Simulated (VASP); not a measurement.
# Lu (C2/c) in VASP: a series of runs

Lu is run at these levels: PBEsol; tasks: single point.

Everything below comes from runs of VASP 6.6.1. Logs are shortened: lines on timing, memory, paths and dates and some standing lists are left out, and cuts for length are marked.

## (1) The cell of the first run

The typed cell holds 2 atoms: a = 3.443 Å, b = 3.443 Å, c = 6.374 Å, α = 105.66°, β = 105.66°, γ = 120.00°.

## (2) Single point, PBEsol (27.54 Å³/atom)

File INCAR:

```
  PREC = Accurate
  ENCUT = 520
  EDIFF = 1E-6
  ISMEAR = -1
  SIGMA = 0.1
  LREAL = F
  LASPH = T
  NELM = 100
  ALGO = Normal
  ISIF = 2
  LWAVE = F
  LCHARG = T
  GGA = PS
  LELF = T
  LVHAR = T
  NBANDS = 32
```

File KPOINTS:

```
regular mesh
0
Gamma
  14 14 7
```

File POSCAR:

```
Lu
1.0
   -2.3183683256      1.8986480466      1.6957167554
    1.8986480466     -2.3183683256      1.6957167554
    4.1569509236      4.1569509236     -2.4644352152
Lu
2
Direct
    0.9583721759      0.0416278241      0.0000000000
    0.7916278241      0.2083721759      0.5000000000
```

Potentials or basis: VASP PAW PBE potentials, release 64 (Lu).

Command:

```console
cat potpaw_PBE.64/Lu/POTCAR > POTCAR
mpirun -np 1 vasp_std > vasp.out
```

OUTCAR:

```text
PREC = Accurate
   ENCUT = 520
   EDIFF = 1E-6
   ISMEAR = -1
   LREAL = F
   LASPH = T
   NELM = 100
   ISIF = 2
   GGA = PS

 ion  position               nearest neighbor table
   1  0.958  0.042  0.000-   2 3.34   2 3.34   2 3.34   2 3.34   2 3.34   2 3.34
   2  0.792  0.208  0.500-   1 3.34   1 3.34   1 3.34   1 3.34   1 3.34   1 3.34

  Warning from LATTYP: Got some problem with cell dimensions!
  Tried to take original basis but could not verify dimensions!
  LATTYP: Found a base centered monoclinic cell.
 ALAT       =     3.4429858384
 B/A-ratio  =     1.7321482069
 C/A-ratio  =     1.5585081010
 COS(beta)  =    -0.0003610383

  Lattice vectors:

 A1 = (   2.3183683256,  -1.8986480466,  -1.6957167554)
 A2 = (  -1.8986480466,   2.3183683256,  -1.6957167554)
 A3 = (   3.7372306446,   3.7372306446,   0.9269982956)

Analysis of symmetry for initial positions (statically):
=====================================================================
 Subroutine PRICEL returns:
 Original cell was already a primitive cell.

 Routine SETGRP: Setting up the symmetry group for a
 base centered monoclinic supercell.

 Subroutine GETGRP returns: Found  4 space group operations
 (whereof  2 operations were pure point group operations)
 out of a pool of  4 trial point group operations.

The static configuration has the point symmetry C_2 .
 The point group associated with its full space group is C_2h.

Analysis of symmetry for dynamics (positions and initial velocities):
=====================================================================
 Subroutine PRICEL returns:
 Original cell was already a primitive cell.

 Routine SETGRP: Setting up the symmetry group for a
 base centered monoclinic supercell.

 Subroutine GETGRP returns: Found  4 space group operations
 (whereof  2 operations were pure point group operations)
 out of a pool of  4 trial point group operations.

The dynamic configuration has the point symmetry C_2 .
 The point group associated with its full space group is C_2h.

 Subroutine INISYM returns: Found  4 space group operations
 (whereof  2 operations are pure point group operations),
 and found     1 'primitive' translations

----------------------------------------------------------------------------------------

                                     Primitive cell

  volume of cell :      55.0896

  direct lattice vectors                    reciprocal lattice vectors
    -2.318368326  1.898648047  1.695716755    -0.024243092  0.212891392  0.318207482
     1.898648047 -2.318368326  1.695716755     0.212891392 -0.024243092  0.318207482
     4.156950924  4.156950924 -2.464435215     0.129804217  0.129804217  0.032128869

  length of vectors
     3.443131048  3.443131048  6.374474323     0.383622827  0.383622827  0.186361299

  position of ions in fractional coordinates (direct lattice)
     0.958372176  0.041627824  0.000000000
     0.791627824  0.208372176  0.500000000

  ion indices of the primitive-cell ions
   primitive index   ion index
                 1           1
                 2           2

----------------------------------------------------------------------------------------

 KPOINTS: regular mesh

Automatic generation of k-mesh.
 Grid dimensions read from file:
 generate k-points for:   14   14    7

 Generating k-lattice:

  Cartesian coordinates                     Fractional coordinates (reciprocal lattice)
    -0.001731649  0.015206528  0.022729106     0.071428571 -0.000000000  0.000000000
     0.015206528 -0.001731649  0.022729106    -0.000000000  0.071428571  0.000000000
     0.018543460  0.018543460  0.004589838    -0.000000000 -0.000000000  0.142857143

  Length of vectors
     0.027401631  0.027401631  0.026623043

  Shift w.r.t. Gamma in fractional coordinates (k-lattice)
     0.000000000  0.000000000  0.000000000

 Subroutine IBZKPT returns following result:
 ===========================================

 Found    372 irreducible k-points:

 Following reciprocal coordinates:
            Coordinates               Weight
  0.000000  0.000000  0.000000      1.000000
  0.071429  0.000000 -0.000000      4.000000
  0.142857  0.000000 -0.000000      4.000000
  0.214286  0.000000 -0.000000      4.000000
  0.285714  0.000000 -0.000000      4.000000
  0.357143  0.000000 -0.000000      4.000000
[... 16 lines left out ...]
  0.214286  0.142857 -0.000000      4.000000
  0.285714  0.142857 -0.000000      4.000000
 [... further k-points ...]
   k-points           NKPTS =    372   k-points in BZ     NKDIM =    372   number of bands    NBANDS=     32
   number of dos      NEDOS =    301   number of ions     NIONS =      2
   total plane-waves  NPLWV =  37632
   dimension x,y,z NGX =    28 NGY =   28 NGZ =   48
   dimension x,y,z NGXF=    56 NGYF=   56 NGZF=   96
   ions per type =               2
   NGX,Y,Z   is equivalent  to a cutoff of  13.52, 13.52, 12.52 a.u.
   NGXF,Y,Z  is equivalent  to a cutoff of  27.04, 27.04, 25.04 a.u.
 SYSTEM =  unknown system
   PREC   = accura    normal or accurate (medium, high low for compatibility)
   ISTART =      0    job   : 0-new  1-cont  2-samecut
   ICHARG =      2    charge: 1-file 2-atom 10-const
   ISPIN  =      1    spin polarized calculation?
   LNONCOLLINEAR =      F non collinear calculations
   LSORBIT =      F    spin-orbit coupling
   LASPH  =      T    aspherical Exc in radial PAW
   ENCUT  =  520.0 eV  38.22 Ry    6.18 a.u.   6.40  6.40 11.85*2*pi/ulx,y,z
   NELM   =    100;   NELMIN=  2; NELMDL= -5     # of ELM steps
   EDIFF  = 0.1E-05   stopping-criterion for ELM
   LREAL  =      F    real-space projection
   EDIFFG = 0.1E-04   stopping-criterion for IOM
   NSW    =      0    number of steps for IOM
   IBRION =     -1    ionic relax: 0-MD 1-quasi-New 2-CG
   NFREE  =      0    steps in history (QN), initial steepest desc. (CG)
   ISIF   =      2    stress and relaxation
   ISYM   =      2    0-nonsym 1-usesym 2-fastsym
   POTIM  = 0.5000    time-step for ionic-motion
   TEBEG  =    0.0;   TEEND  =   0.0 temperature during run
   PSTRESS=    0.0 pullay stress
   NELECT =      50.0000    total number of electrons
   NUPDOWN=      -1.0000    fix difference up-down
   EMIN   =  10.00;   EMAX   =-10.00  energy-range for DOS
   EFERMI =   0.00;   METHOD = LEGACY
   ISMEAR =    -1;   SIGMA  =   0.10  broadening in eV -4-tet -1-fermi 0-gaus
   EFERMI_NEDOS =   21; number of points for ismear=-14 and -15
   IALGO  =     38    algorithm
   IMIX   =      4    mixing-type and parameters
     AMIX     =   0.40;   BMIX     =  1.00
     AMIX_MAG =   1.60;   BMIX_MAG =  1.00
  volume/ion in A,a.u.               =      27.54       185.88
  Fermi-wavevector in a.u.,A,eV,Ry     =   1.585045  2.995301 34.182832  2.512367
  Thomas-Fermi vector in A             =   2.684570
   LORBIT       =      0    0 simple, 1 ext, 2 COOP (PROOUT), +10 PAW based schemes
   GGA     = PS    functional components
   LHFCALC =     F    Hartree Fock is set to
   AEXX    =    0.0000 exact exchange contribution
   IVDW    =     0    specifies the selected vdW correction
   LEPSILON=     F    determine dielectric tensor
   LRPA    =     F    only Hartree local field effects (RPA)
 non-spin polarized calculation
  energy-cutoff  :      520.00
  volume of cell :       55.09
 maximum number of plane-waves:      1503
 NGX is ok and might be reduce to    28

 number of electron      49.9999996 magnetization

 Free energy of the ion-electron system (eV)
  ---------------------------------------------------
  ext. energy  EPLUGINS =         0.00000000
  ---------------------------------------------------
  free energy    TOTEN  =        -9.95439242 eV

  energy without entropy =       -9.85348998  energy(sigma->0) =       -9.90394120

 E-fermi :   2.2878     XC(G=0): -11.0473

 val. band max:        2.2842646169   @ k =  -0.2143   0.5000   0.2857
 cond. band min:       2.2905089768   @ k =  -0.2143   0.4286   0.4286
 fundamental gap:      0.0062443599
 Fermi energy:         2.2878498988

 k-point     1 :       0.0000    0.0000    0.0000
  band No.  band energies     occupation
      1     -53.7612      2.00000
      2     -53.7143      2.00000
      3     -24.7777      2.00000
      4     -24.2542      2.00000
      5     -24.2541      2.00000
      6     -24.1512      2.00000
[... 24 lines left out ...]
     31       5.8243      0.00000
     32       5.8265      0.00000

 k-point     2 :       0.0714    0.0000   -0.0000
  band No.  band energies     occupation
      1     -53.7591      2.00000
      2     -53.7144      2.00000
      3     -24.7604      2.00000
      4     -24.2723      2.00000
      5     -24.2597      2.00000
      6     -24.1758      2.00000
[... 24 lines left out ...]
     31       5.7736      0.00000
     32       5.7856      0.00000

 k-point     3 :       0.1429    0.0000   -0.0000
  band No.  band energies     occupation
      1     -53.7532      2.00000
      2     -53.7146      2.00000
      3     -24.7142      2.00000
      4     -24.3208      2.00000
      5     -24.2740      2.00000
      6     -24.2517      2.00000
[... 24 lines left out ...]
     31       5.9366      0.00000
     32       6.0429      0.00000

 k-point     4 :       0.2143    0.0000   -0.0000
  band No.  band energies     occupation
      1     -53.7446      2.00000
      2     -53.7149      2.00000
      3     -24.6599      2.00000
      4     -24.3860      2.00000
      5     -24.3534      2.00000
      6     -24.2915      2.00000
[... 24 lines left out ...]
     31       6.4347      0.00000
     32       6.5075      0.00000

 k-point     5 :       0.2857    0.0000   -0.0000
  band No.  band energies     occupation
      1     -53.7351      2.00000
      2     -53.7153      2.00000
      3     -24.6402      2.00000
      4     -24.4918      2.00000
      5     -24.3868      2.00000
      6     -24.3064      2.00000
[... 584 lines left out ...]
     31       5.6323      0.00000
     32       5.6903      0.00000

 k-point    22 :       0.1429    0.1429    0.0000
  band No.  band energies     occupation
      1     -53.7386      2.00000
      2     -53.7166      2.00000
      3     -24.6300      2.00000
      4     -24.4434      2.00000
      5     -24.3563      2.00000
      6     -24.3066      2.00000
[... 24 lines left out ...]
     31       6.6517      0.00000
     32       7.2333      0.00000

 k-point    23 :       0.2143    0.1429   -0.0000
  band No.  band energies     occupation
      1     -53.7298      2.00000
      2     -53.7171      2.00000
      3     -24.6279      2.00000
      4     -24.5425      2.00000
      5     -24.3505      2.00000
      6     -24.3297      2.00000
[... 24 lines left out ...]
     31       7.4192      0.00000
     32       7.6912      0.00000

 k-point    24 :       0.2857    0.1429   -0.0000
  band No.  band energies     occupation
      1     -53.7222      2.00000
      2     -53.7173      2.00000
      3     -24.6538      2.00000
      4     -24.6226      2.00000
      5     -24.3662      2.00000
      6     -24.3353      2.00000
[... 24 lines left out ...]
     31       7.9034      0.00000
     32       8.2161      0.00000

 [... further k-points ...]

------------------------ aborting loop because EDIFF is reached ----------------------------------------

  FORCE on cell =-STRESS in cart. coord.  units (eV):
  Direction    XX          YY          ZZ          XY          YZ          ZX
  --------------------------------------------------------------------------------------
  -------------------------------------------------------------------------------------
  Total        0.0516548      0.0516548      0.0480131      0.0045222     -0.0018272     -0.0018271
  in kB        1.5022812      1.5022812      1.3963695      0.1315193     -0.0531398     -0.0531371
  external PRESSURE =       1.4669773 kB  Pullay stress =       0.0000000 kB

 VOLUME and BASIS-vectors are now :
 -----------------------------------------------------------------------------
  energy-cutoff  :      520.00
  volume of cell :       55.09
      direct lattice vectors                 reciprocal lattice vectors
    -2.318368326  1.898648047  1.695716755    -0.024243092  0.212891392  0.318207482
     1.898648047 -2.318368326  1.695716755     0.212891392 -0.024243092  0.318207482
     4.156950924  4.156950924 -2.464435215     0.129804217  0.129804217  0.032128869

 POSITION                                       TOTAL-FORCE (eV/Angst)
 -----------------------------------------------------------------------------------
     -2.14282      1.72310      1.69572        -0.000166      0.000166      0.000000
      0.63882      3.09841      0.46350         0.000166     -0.000166     -0.000000
 -----------------------------------------------------------------------------------
    total drift:                                0.000000     -0.000000      0.000000

  FREE ENERGIE OF THE ION-ELECTRON SYSTEM (eV)
  ---------------------------------------------------
  free  energy   TOTEN  =        -9.9543924190 eV

  energy  without entropy=       -9.8534899796  energy(sigma->0) =       -9.90394120
```

It took 22 min on 1 thread of Intel Xeon 8259CL, shared host; peak memory 0.62 GiB.

Results:

- Free energy: -9.9544 eV
- Pressure: 0.1 GPa
- Band gap on the k mesh: zero (bands 25 and 26 overlap by 1.80 eV)

Caveat: the PAW data sets were made with another functional, which shifts forces and pressure a little; spin-orbit coupling is left out, which moves the levels of the heavy elements.

## (3) Single point, PBEsol (24.24 Å³/atom)

This run uses another cell than the first one, of 24.24 Å³/atom.

File INCAR:

```
ALGO = Normal
EDIFF = 1E-7
ENCUT = 520
GGA = PS
ISIF = 2
ISMEAR = -1
LASPH = T
LCHARG = T
LELF = T
LREAL = F
LVHAR = T
LWAVE = F
NBANDS = 32
NELM = 100
PREC = Accurate
SIGMA = 0.1
```

File KPOINTS:

```
k-points
0
Gamma
  14 14 7
```

File POSCAR:

```
Lu
1.0
   -2.2216552063      1.8194439904      1.6249781867
    1.8194439904     -2.2216552063      1.6249781867
    3.9835394400      3.9835394400     -2.3616287654
Lu
2
Direct
    0.9583721759      0.0416278241      0.0000000000
    0.7916278241      0.2083721759      0.5000000000
```

Potentials or basis: VASP PAW PBE potentials, release 64 (Lu).

Command:

```console
cat potpaw_PBE.64/Lu/POTCAR > POTCAR
mpirun -np 1 vasp_std > vasp.out
```

Run time: 15 min. Hardware: 1 thread of Intel Xeon 8481C, shared host; peak memory 0.57 GiB.

The run converged. Its results:

* Free energy: -9.7936 eV
* Pressure: 8.1 GPa
* Band gap on the k mesh: zero (bands 25 and 26 overlap by 2.06 eV)

Forces in eV/Å, atoms in the order of the input:
```
Lu  -0.002  0.002  0.000
Lu   0.002 -0.002  0.000
```

Stress tensor (GPa, compression positive):
```
8.11 0.09 0.01
0.09 8.11 0.01
0.01 0.01 8.04
```

Levels at points of the mesh, in eV from the Fermi level:
| k point | band 21 | band 22 | band 23 | band 24 | band 25 | band 26 | band 27 | band 28 | band 29 | band 30 |
| --- | --- | --- | --- | --- | --- | --- | --- | --- | --- | --- |
| (0.00, 0.00, 0.00) | -4.55 | -4.52 | -4.51 | -2.75 | 1.41 | 2.31 | 2.31 | 2.86 | 3.23 | 3.23 |
| (0.50, 0.00, 0.00) | -4.55 | -4.55 | -2.45 | -2.45 | 0.10 | 0.10 | 1.91 | 1.91 | 3.80 | 3.80 |
| (0.50, 0.50, 0.00) | -4.55 | -4.52 | -2.45 | -1.77 | -1.18 | -0.05 | 1.89 | 1.98 | 2.83 | 7.23 |

Caveat: the cell stands under pressure; the PAW data sets were made with another functional, which shifts forces and pressure a little; spin-orbit coupling is left out, which moves the levels of the heavy elements.
